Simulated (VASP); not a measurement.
Ti2SiC2O2 (an interface model): single point with LDA

System: Ti2SiC2O2 (an interface model).

```
CELL_PARAMETERS angstrom
3.02167 0.00000 0.00000
-1.51083 2.61684 0.00000
0.00000 0.00000 22.40000
ATOMIC_POSITIONS crystal
Si 0.33333 0.66667 0.33487
C 0.66667 0.33333 0.33426
C 0.66667 0.33333 0.56707
O 0.00000 0.00000 0.47078
O 0.33333 0.66667 0.66311
Ti 0.33333 0.66667 0.51004
Ti 0.00000 0.00000 0.62434
```

* Program: VASP 6.6.1
* Task: single point
* Functional: LDA
* Potentials or basis: VASP PAW LDA potentials, release 64 (Si, C, O, Ti_sv)
* Cutoff: 520 eV
* k mesh: 12 × 12 × 1
* Occupations: gaussian, width 0.04 eV
* Spin: no spin polarisation

```json
{
  "Largest force": "0.078 eV/Å",
  "Band gap on the k mesh": "0.05 eV (least direct gap 0.58 eV)"
}
```

Forces on the atoms (eV/Å):
```
Si   0.000  0.000  0.003
C    0.000  0.000 -0.003
C    0.000  0.000 -0.001
O    0.000  0.000 -0.078
O    0.000  0.000  0.073
Ti   0.000  0.000  0.041
Ti   0.000  0.000 -0.035
```

Levels at points of the mesh, in eV from the valence-band top:
```csv
k point,band 21,band 22,band 23,band 24,band 25,band 26,band 27,band 28
"(0.00, 0.00, 0.00)",-1.22,-1.22,-0.35,-0.35,0.23,0.23,1.13,1.13
"(0.50, 0.00, 0.00)",-2.79,-2.16,-1.95,-0.75,0.05,1.30,1.81,1.81
```

Wall time 3.1 min on 1 thread of Intel(R) Xeon(R) Platinum 8375C CPU @ 2.90GHz (Ice Lake) (shared host), peak memory 0.3 GiB.
